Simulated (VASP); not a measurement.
# GaN (Cc) in VASP: notebook

Runs on GaN. Level: PBE. Tasks: single point.

Program: VASP 6.6.1. These are calculated values, not measurements. Logs are shortened: lines on timing, memory, paths and dates and some standing lists are left out, and cuts for length are marked.

## (1) The cell of the first run

Symmetry: Cc, No. 9, monoclinic system. The conventional cell has a = 3.180 Å, b = 5.508 Å, c = 5.166 Å, α = 90.00°, β = 90.00°, γ = 90.00°. Within 2.2 Å of Ga (site symmetry 1) lie 3 N at 1.66 to 1.98 Å. N (site symmetry 1) has 3 Ga at 1.66 to 1.98 Å within 2.2 Å.

## (2) Single point, PBE (mode 7 (547.4 1/cm) frozen in, largest displacement -0.300 Å)

INCAR

```
PREC = Accurate
ENCUT = 520
EDIFF = 1E-6
ISMEAR = 0
SIGMA = 0.05
LREAL = F
LASPH = T
NELM = 100
ALGO = Normal
ISIF = 2
LWAVE = F
LCHARG = T
GGA = PE
LELF = T
LVHAR = T
NBANDS = 26
```

KPOINTS

```
regular mesh
0
Gamma
  12 12 6
```

POSCAR

```
GaN
1.0
    3.1799996605      0.0000000000      0.0000000000
   -1.5899998303      2.7539604900      0.0000000000
    0.0000000000      0.0000000000      5.1660000000
Ga N
2 2
Direct
    0.3522856910      0.6666666667      0.0000000000
    0.6856190244      0.3333333333      0.5000000000
    0.2389937006      0.6666666667      0.3750000000
    0.5723270340      0.3333333333      0.8750000000
```

Potentials or basis: VASP PAW PBE potentials, release 64 (Ga_d, N).

Command:

```bash
> cat potpaw_PBE.64/Ga_d/POTCAR potpaw_PBE.64/N/POTCAR > POTCAR
> mpirun -np 1 vasp_std > vasp.out
```

OUTCAR:

```text
PREC = Accurate
   ENCUT = 520
   EDIFF = 1E-6
   ISMEAR = 0
   LREAL = F
   LASPH = T
   NELM = 100
   ISIF = 2
   GGA = PE

 ion  position               nearest neighbor table
   1  0.352  0.667  0.000-   4 1.66   3 1.97   4 1.98   4 2.25
   2  0.686  0.333  0.500-   3 1.66   4 1.97   3 1.98   3 2.25
   3  0.239  0.667  0.375-   2 1.66   1 1.97   2 1.98   2 2.25
   4  0.572  0.333  0.875-   1 1.66   2 1.97   1 1.98   1 2.25

  LATTYP: Found a hexagonal cell.
 ALAT       =     3.1799996605
 C/A-ratio  =     1.6245284753

  Lattice vectors:

 A1 = (   3.1799996605,   0.0000000000,   0.0000000000)
 A2 = (  -1.5899998303,   2.7539604900,   0.0000000000)
 A3 = (   0.0000000000,   0.0000000000,   5.1660000000)

Analysis of symmetry for initial positions (statically):
=====================================================================
 Subroutine PRICEL returns:
 Original cell was already a primitive cell.

 Routine SETGRP: Setting up the symmetry group for a
 hexagonal supercell.

 Subroutine GETGRP returns: Found  2 space group operations
 (whereof  1 operations were pure point group operations)
 out of a pool of 24 trial point group operations.

The static configuration has the point symmetry C_1 .
 The point group associated with its full space group is C_1h.

Analysis of symmetry for dynamics (positions and initial velocities):
=====================================================================
 Subroutine PRICEL returns:
 Original cell was already a primitive cell.

 Routine SETGRP: Setting up the symmetry group for a
 hexagonal supercell.

 Subroutine GETGRP returns: Found  2 space group operations
 (whereof  1 operations were pure point group operations)
 out of a pool of 24 trial point group operations.

The dynamic configuration has the point symmetry C_1 .
 The point group associated with its full space group is C_1h.

 Subroutine INISYM returns: Found  2 space group operations
 (whereof  1 operations are pure point group operations),
 and found     1 'primitive' translations

----------------------------------------------------------------------------------------

                                     Primitive cell

  volume of cell :      45.2417

  direct lattice vectors                    reciprocal lattice vectors
     3.179999661  0.000000000  0.000000000     0.314465442  0.181556708  0.000000000
    -1.589999830  2.753960490  0.000000000     0.000000000  0.363113416  0.000000000
     0.000000000  0.000000000  5.166000000     0.000000000  0.000000000  0.193573364

  length of vectors
     3.179999661  3.179999661  5.166000000     0.363113416  0.363113416  0.193573364

  position of ions in fractional coordinates (direct lattice)
     0.352285691  0.666666667  0.000000000
     0.685619024  0.333333333  0.500000000
     0.238993701  0.666666667  0.375000000
     0.572327034  0.333333333  0.875000000

  ion indices of the primitive-cell ions
   primitive index   ion index
                 1           1
                 2           2
                 3           3
                 4           4

----------------------------------------------------------------------------------------

 KPOINTS: regular mesh

Automatic generation of k-mesh.
 Grid dimensions read from file:
 generate k-points for:   12   12    6

 Generating k-lattice:

  Cartesian coordinates                     Fractional coordinates (reciprocal lattice)
     0.026205454  0.015129726  0.000000000     0.083333333  0.000000000  0.000000000
     0.000000000  0.030259451  0.000000000     0.000000000  0.083333333  0.000000000
     0.000000000  0.000000000  0.032262227     0.000000000  0.000000000  0.166666667

  Length of vectors
     0.030259451  0.030259451  0.032262227

  Shift w.r.t. Gamma in fractional coordinates (k-lattice)
     0.000000000  0.000000000  0.000000000

 Subroutine IBZKPT returns following result:
 ===========================================

 Found    242 irreducible k-points:

 Following reciprocal coordinates:
            Coordinates               Weight
  0.000000  0.000000  0.000000      1.000000
  0.083333  0.000000  0.000000      4.000000
  0.000000  0.083333  0.000000      2.000000
  0.166667  0.000000  0.000000      4.000000
  0.000000  0.166667  0.000000      2.000000
  0.250000  0.000000  0.000000      4.000000
[... 16 lines left out ...]
 -0.083333  0.416667  0.000000      4.000000
 -0.416667  0.333333  0.000000      4.000000
 [... further k-points ...]
   k-points           NKPTS =    242   k-points in BZ     NKDIM =    242   number of bands    NBANDS=     26
   number of dos      NEDOS =    301   number of ions     NIONS =      4
   total plane-waves  NPLWV =  23040
   dimension x,y,z NGX =    24 NGY =   24 NGZ =   40
   dimension x,y,z NGXF=    48 NGYF=   48 NGZF=   80
   ions per type =               2   2
   NGX,Y,Z   is equivalent  to a cutoff of  12.55, 12.55, 12.87 a.u.
   NGXF,Y,Z  is equivalent  to a cutoff of  25.09, 25.09, 25.74 a.u.
 SYSTEM =  unknown system
   PREC   = accura    normal or accurate (medium, high low for compatibility)
   ISTART =      0    job   : 0-new  1-cont  2-samecut
   ICHARG =      2    charge: 1-file 2-atom 10-const
   ISPIN  =      1    spin polarized calculation?
   LNONCOLLINEAR =      F non collinear calculations
   LSORBIT =      F    spin-orbit coupling
   LASPH  =      T    aspherical Exc in radial PAW
   ENCUT  =  520.0 eV  38.22 Ry    6.18 a.u.   5.91  5.91  9.61*2*pi/ulx,y,z
   NELM   =    100;   NELMIN=  2; NELMDL= -5     # of ELM steps
   EDIFF  = 0.1E-05   stopping-criterion for ELM
   LREAL  =      F    real-space projection
   EDIFFG = 0.1E-04   stopping-criterion for IOM
   NSW    =      0    number of steps for IOM
   IBRION =     -1    ionic relax: 0-MD 1-quasi-New 2-CG
   NFREE  =      0    steps in history (QN), initial steepest desc. (CG)
   ISIF   =      2    stress and relaxation
   ISYM   =      2    0-nonsym 1-usesym 2-fastsym
   POTIM  = 0.5000    time-step for ionic-motion
   TEBEG  =    0.0;   TEEND  =   0.0 temperature during run
   PSTRESS=    0.0 pullay stress
   NELECT =      36.0000    total number of electrons
   NUPDOWN=      -1.0000    fix difference up-down
   EMIN   =  10.00;   EMAX   =-10.00  energy-range for DOS
   EFERMI =   0.00;   METHOD = LEGACY
   ISMEAR =     0;   SIGMA  =   0.05  broadening in eV -4-tet -1-fermi 0-gaus
   EFERMI_NEDOS =   21; number of points for ismear=-14 and -15
   IALGO  =     38    algorithm
   IMIX   =      4    mixing-type and parameters
     AMIX     =   0.40;   BMIX     =  1.00
     AMIX_MAG =   1.60;   BMIX_MAG =  1.00
  volume/ion in A,a.u.               =      11.31        76.33
  Fermi-wavevector in a.u.,A,eV,Ry     =   1.517036  2.866783 31.312431  2.301399
  Thomas-Fermi vector in A             =   2.626346
   LORBIT       =      0    0 simple, 1 ext, 2 COOP (PROOUT), +10 PAW based schemes
   GGA     = PE    functional components
   LHFCALC =     F    Hartree Fock is set to
   AEXX    =    0.0000 exact exchange contribution
   IVDW    =     0    specifies the selected vdW correction
   LEPSILON=     F    determine dielectric tensor
   LRPA    =     F    only Hartree local field effects (RPA)
 non-spin polarized calculation
 Gauss-broadening in eV      SIGMA  =   0.05
  energy-cutoff  :      520.00
  volume of cell :       45.24
 maximum number of plane-waves:      1236
   NGX = 11   NGY = 11   NGZ = 19

 number of electron      35.9999998 magnetization

 Free energy of the ion-electron system (eV)
  ---------------------------------------------------
  ext. energy  EPLUGINS =         0.00000000
  ---------------------------------------------------
  free energy    TOTEN  =       -22.47471291 eV

  energy without entropy =      -22.47471291  energy(sigma->0) =      -22.47471291

 E-fermi :   5.9445     XC(G=0): -11.7189

 val. band max:        5.7332052994   @ k =   0.0000   0.0000   0.0000
 cond. band min:       7.4091507795   @ k =   0.0000   0.0000   0.0000
 fundamental gap:      1.6759454801
 Fermi energy:         5.9444808235

 k-point     1 :       0.0000    0.0000    0.0000
  band No.  band energies     occupation
      1     -11.0878      2.00000
      2     -10.1402      2.00000
      3      -8.2735      2.00000
      4      -8.2411      2.00000
      5      -8.1604      2.00000
      6      -8.1567      2.00000
[... 18 lines left out ...]
     25      18.1935      0.00000
     26      18.4933      0.00000

 k-point     2 :       0.0833    0.0000    0.0000
  band No.  band energies     occupation
      1     -11.0256      2.00000
      2     -10.1222      2.00000
      3      -8.2704      2.00000
      4      -8.2308      2.00000
      5      -8.1618      2.00000
      6      -8.1360      2.00000
[... 18 lines left out ...]
     25      17.7588      0.00000
     26      18.4065      0.00000

 k-point     3 :       0.0000    0.0833    0.0000
  band No.  band energies     occupation
      1     -11.0224      2.00000
      2     -10.1127      2.00000
      3      -8.2795      2.00000
      4      -8.2324      2.00000
      5      -8.1710      2.00000
      6      -8.1292      2.00000
[... 18 lines left out ...]
     25      17.8711      0.00000
     26      18.6363      0.00000

 k-point     4 :       0.1667    0.0000    0.0000
  band No.  band energies     occupation
      1     -10.8557      2.00000
      2     -10.0772      2.00000
      3      -8.2550      2.00000
      4      -8.2052      2.00000
      5      -8.1499      2.00000
      6      -8.0953      2.00000
[... 18 lines left out ...]
     25      17.2680      0.00000
     26      18.4325      0.00000
[... 496 lines left out ...]
      1     -10.2996      2.00000
      2      -9.9527      2.00000
      3      -8.2205      2.00000
      4      -8.1421      2.00000
      5      -8.0859      2.00000
      6      -8.0425      2.00000
[... 18 lines left out ...]
     25      17.0929      0.00000
     26      19.1547      0.00000

 k-point    23 :      -0.0833    0.4167    0.0000
  band No.  band energies     occupation
      1     -10.2537      2.00000
      2      -9.8466      2.00000
      3      -8.2346      2.00000
      4      -8.1728      2.00000
      5      -8.1337      2.00000
      6      -8.0500      2.00000
[... 18 lines left out ...]
     25      17.0183      0.00000
     26      19.4027      0.00000

 k-point    24 :      -0.4167    0.3333    0.0000
  band No.  band energies     occupation
      1     -10.2976      2.00000
      2      -9.9885      2.00000
      3      -8.2050      2.00000
      4      -8.1341      2.00000
      5      -8.0905      2.00000
      6      -8.0429      2.00000
[... 18 lines left out ...]
     25      16.9979      0.00000
     26      19.0289      0.00000

 [... further k-points ...]
[... 5 lines left out ...]
  --------------------------------------------------------------------------------------
  -------------------------------------------------------------------------------------
  Total        9.2072626      5.5305947      3.4006306     -0.0000000      0.0000000     -5.2928842
  in kB      326.0633105    195.8588647    120.4289389     -0.0000000      0.0000000   -187.4406568
  external PRESSURE =     214.1170380 kB  Pullay stress =       0.0000000 kB

 VOLUME and BASIS-vectors are now :
 -----------------------------------------------------------------------------
  energy-cutoff  :      520.00
  volume of cell :       45.24
      direct lattice vectors                 reciprocal lattice vectors
     3.179999661  0.000000000  0.000000000     0.314465442  0.181556708  0.000000000
    -1.589999830  2.753960490  0.000000000     0.000000000  0.363113416  0.000000000
     0.000000000  0.000000000  5.166000000     0.000000000  0.000000000  0.193573364

 POSITION                                       TOTAL-FORCE (eV/Angst)
 -----------------------------------------------------------------------------------
      0.06027      1.83597      0.00000        -5.488094      3.065573      2.100099
      1.65027      0.91799      2.58300        -5.488094     -3.065573      2.100099
     -0.30000      1.83597      1.93725         5.488094      3.204907     -2.100099
      1.29000      0.91799      4.52025         5.488094     -3.204907     -2.100099
 -----------------------------------------------------------------------------------
    total drift:                               -0.000308     -0.000005      0.000232

  FREE ENERGIE OF THE ION-ELECTRON SYSTEM (eV)
  ---------------------------------------------------
  free  energy   TOTEN  =       -22.4747129054 eV

  energy  without entropy=      -22.4747129054  energy(sigma->0) =      -22.47471291
```

It took 2.7 min on 1 thread of AMD EPYC 9R45 (Zen 5), shared host; peak memory 0.31 GiB.

Results:

- Free energy: -22.4747 eV
- Pressure: 21.4 GPa
- Largest force: 6.693 eV/Å
- Band gap on the k mesh: 1.68 eV, direct

Forces on the atoms (eV/Å):
```
Ga  -5.488  3.066  2.100
Ga  -5.488 -3.066  2.100
N    5.488  3.205 -2.100
N    5.488 -3.205 -2.100
```

Stress tensor (GPa, compression positive):
```
 32.61   0.00 -18.74
  0.00  19.59   0.00
-18.74   0.00  12.04
```

Caveat: the cell differs from its parent crystal (mode 7 (547.4 1/cm) frozen in, largest displacement -0.300 Å); forces of over 1 eV/Å act on the atoms, so gaps and moduli don't describe the material at rest.

## (3) Single point, PBE (mode 7 (547.4 1/cm) frozen in, largest displacement +0.225 Å)

INCAR

```
SYSTEM = GaN
  ALGO = Normal
  EDIFF = 1E-6
  ENCUT = 520
  GGA = PE
  ISIF = 2
  ISMEAR = 0
  LASPH = .True.
  LCHARG = .True.
  LELF = .True.
  LREAL = .False.
  LVHAR = .True.
  LWAVE = .False.
  NBANDS = 26
  NELM = 100
  PREC = Accurate
  SIGMA = 0.05
```

KPOINTS

```
k-points
0
Gamma
  12 12 6
  0 0 0
```

POSCAR

```
GaN
1.0
    3.1799996605      0.0000000000      0.0000000000
   -1.5899998303      2.7539604900      0.0000000000
    0.0000000000      0.0000000000      5.1660000000
Ga N
2 2
Direct
    0.3191190651      0.6666666667      0.0000000000
    0.6524523984      0.3333333333      0.5000000000
    0.4040880579      0.6666666667      0.3750000000
    0.7374213912      0.3333333333      0.8750000000
```

Potentials or basis: VASP PAW PBE potentials, release 64 (Ga_d, N).

Command:

```bash
> cat potpaw_PBE.64/Ga_d/POTCAR potpaw_PBE.64/N/POTCAR > POTCAR
> mpirun -np 1 vasp_std > vasp.out
```

It took 3 min on 1 thread of AMD EPYC 9R45 (Zen 5), shared host; peak memory 0.31 GiB.

Results (log left out):

```
Free energy            : -23.3078 eV
Pressure               : 15.0 GPa
Largest force          : 4.327 eV/Å
Band gap on the k mesh : 1.71 eV, direct
```

Forces on the atoms (eV/Å):
```
Ga   3.813  1.656  1.077
Ga   3.813 -1.656  1.077
N   -3.813  1.740 -1.077
N   -3.813 -1.740 -1.077
```

Stress tensor (GPa, compression positive):
```
21.63  0.00 12.74
 0.00 13.21  0.00
12.74  0.00 10.20
```

Levels at points of the mesh, in eV from the valence-band top:
```tsv
k point	band 15	band 16	band 17	band 18	band 19	band 20	band 21	band 22
(0.00, 0.00, 0.00)	-1.51	-0.39	-0.11	0.00	1.71	3.93	8.78	9.50
(0.50, 0.00, 0.00)	-4.43	-3.01	-2.60	-1.17	4.51	5.41	5.69	8.21
(0.00, 0.50, 0.00)	-4.63	-2.73	-2.58	-0.93	4.31	4.97	5.64	8.24
(0.00, 0.00, 0.50)	-1.39	-1.39	-0.26	-0.26	4.03	4.03	8.00	8.00
(0.50, 0.00, 0.50)	-2.66	-2.42	-1.89	-1.78	3.80	4.36	6.98	7.85
(0.00, 0.50, 0.50)	-2.74	-2.74	-1.52	-1.52	3.97	3.97	7.19	7.19
```

Caveat: the cell differs from its parent crystal (mode 7 (547.4 1/cm) frozen in, largest displacement +0.225 Å); forces of over 1 eV/Å act on the atoms, so gaps and moduli don't describe the material at rest.

## (4) Single point, PBE (mode 7 (547.4 1/cm) frozen in, largest displacement +0.263 Å)

INCAR

```
ALGO     = Normal         # electronic algorithm
EDIFF    = 1E-6           # SCF threshold, eV
ENCUT    = 520            # plane-wave cutoff, eV
GGA      = PE             # functional
ISIF     = 2              # what is computed and relaxed
ISMEAR   = 0              # smearing method
LASPH    = T              # aspherical terms in the spheres
LCHARG   = F              # write CHGCAR
LREAL    = F              # projectors in reciprocal space
LWAVE    = F              # write WAVECAR
NBANDS   = 26             # bands
NELM     = 80             # most SCF steps
PREC     = Accurate       # precision mode
SIGMA    = 0.05           # smearing width, eV
```

KPOINTS

```
k-points
0
Gamma
  12 12 6
```

POSCAR

```
GaN
1.0
    3.1799996605      0.0000000000      0.0000000000
   -1.5899998303      2.7539604900      0.0000000000
    0.0000000000      0.0000000000      5.1660000000
Ga N
2 2
Direct
    0.3167500204      0.6666666667      0.0000000000
    0.6500833537      0.3333333333      0.5000000000
    0.4158805120      0.6666666667      0.3750000000
    0.7492138453      0.3333333333      0.8750000000
```

Command:

```bash
> cat potpaw_PBE.64/Ga_d/POTCAR potpaw_PBE.64/N/POTCAR > POTCAR
> mpirun -np 1 vasp_std > vasp.out
```

Wall time 6.1 min (1 thread of Intel Xeon 8259CL, shared host); peak memory 0.34 GiB.

The run converged. Its results:

```
Free energy            : -22.9289 eV
Pressure               : 17.9 GPa
Largest force          : 5.427 eV/Å
Band gap on the k mesh : 1.69 eV, direct
```

Forces on the atoms (eV/Å):
```
Ga   4.612  2.296  1.542
Ga   4.612 -2.296  1.542
N   -4.612  2.407 -1.542
N   -4.612 -2.407 -1.542
```

Stress tensor (GPa, compression positive):
```
26.79  0.00 15.57
 0.00 16.02  0.00
15.57  0.00 10.96
```

Levels at points of the mesh, in eV from the valence-band top:
| k point | band 14 | band 15 | band 16 | band 17 | band 18 | band 19 | band 20 | band 21 | band 22 | band 23 |
| --- | --- | --- | --- | --- | --- | --- | --- | --- | --- | --- |
| (0.00, 0.00, 0.00) | -1.78 | -1.56 | -0.39 | -0.11 | 0.00 | 1.69 | 3.88 | 8.68 | 9.47 | 9.49 |
| (0.50, 0.00, 0.00) | -5.42 | -4.42 | -3.03 | -2.62 | -1.17 | 4.40 | 5.39 | 5.64 | 8.12 | 9.89 |
| (0.00, 0.50, 0.00) | -5.59 | -4.67 | -2.79 | -2.46 | -0.87 | 4.13 | 4.84 | 5.56 | 8.16 | 10.06 |
| (0.00, 0.00, 0.50) | -4.23 | -1.48 | -1.48 | -0.23 | -0.23 | 4.01 | 4.01 | 7.90 | 7.90 | 9.38 |
| (0.50, 0.00, 0.50) | -6.33 | -2.74 | -2.48 | -1.86 | -1.74 | 3.71 | 4.35 | 6.85 | 7.83 | 9.29 |
| (0.00, 0.50, 0.50) | -6.97 | -2.83 | -2.83 | -1.44 | -1.44 | 3.88 | 3.88 | 7.07 | 7.07 | 9.59 |

Caveat: the cell differs from its parent crystal (mode 7 (547.4 1/cm) frozen in, largest displacement +0.263 Å); forces of over 1 eV/Å act on the atoms, so gaps and moduli don't describe the material at rest.

(Part 1 of 2 ends here.)
